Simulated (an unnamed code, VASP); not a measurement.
# One calculation of ZnClF, two programs

Contents of INCAR:

```
ALGO = Normal ; DIPOL = 0.5 0.5 0.317
EDIFF = 1E-6 ; ENCUT = 520
GGA = PE ; IDIPOL = 3
ISIF = 2 ; ISMEAR = 0
LASPH = T ; LCHARG = F
LDIPOL = T ; LREAL = F
LWAVE = F ; NBANDS = 20
NELM = 80 ; PREC = Accurate
SIGMA = 0.01
```

KPOINTS

```
k-points
0
Gamma
  12 12 1
```

POSCAR

```
ZnClF
1.0
    3.3527206859      0.0000000000      0.0000000000
   -1.6763603429      2.9035412858      0.0000000000
    0.0000000000      0.0000000000     28.3494234352
Zn F Cl
1 1 1
Direct
    0.0000000000      0.0000000000      0.3235355726
    0.3333333333      0.6666666667      0.3551859811
    0.6666666667      0.3333333333      0.2736787680
```

Input for the unnamed code:

```yaml
crystal:
  lattice:
    - [3.3527206859, 0.0, 0.0]
    - [-1.6763603429, 2.9035412858, 0.0]
    - [0.0, 0.0, 28.3494234352]
  atoms:
    - { symbol: Zn, position: [0.0, 0.0, 0.3235355726] }
    - { symbol: F, position: [0.3333333333, 0.6666666667, 0.3551859811] }
    - { symbol: Cl, position: [0.6666666667, 0.3333333333, 0.273678768] }
  periodic: [true, true, false]
kpoints:
  mp_grid: { grid: [12, 12, 1] }
  band_path:
    path: [[0.0, 0.0, 0.0], [0.5, 0.0, 0.0], [0.3333333333, 0.3333333333, 0.0]]
    npoints: 1
hamiltonian:
  xc: pbe
scf:
  occupations: { method: fixed }
  n_extra_bands: 4
output:
  forces: true
  stress: true
  eigenvalues: true
```

Alike in both runs: task single point; functional PBE; k mesh 12 × 12 × 1; no spin polarisation.

|  | VASP | unnamed code |
| --- | --- | --- |
| version | VASP 6.6.1 | unnamed code |
| potentials or method | VASP PAW PBE potentials, release 64 (Zn, F, Cl) | plane waves, PAW |
| plane-wave cutoff (eV) | 520 | 420 |
| occupations | gaussian, width 0.01 eV | fixed |
| valence electrons in the cell | 26 | 26 |

The unnamed code gave:

- gap on the k mesh at the Fermi level (eV): 3.51
- rms of the force components (eV/Å): 0.128

Problem. Estimate VASP's values.

Solution. gap on the k mesh at the Fermi level (eV): 3.49; rms of the force components (eV/Å): 0.142.

Atom by atom the forces differ by 0.014 eV/Å (rms over components).

Cost of the runs:

- unnamed code: 5.1 s of wall time on 2 threads of an Arm Neoverse V2, started by `dft run input.yaml --threads 2 --pin off --max-ram 2764MiB --backend cpu --events-out ev --progress --plain --runs-dir out`.

Each time is that of a single run on a host shared with other jobs, which can slow it. A time includes anything else that the run computed. The unnamed code was a development build.
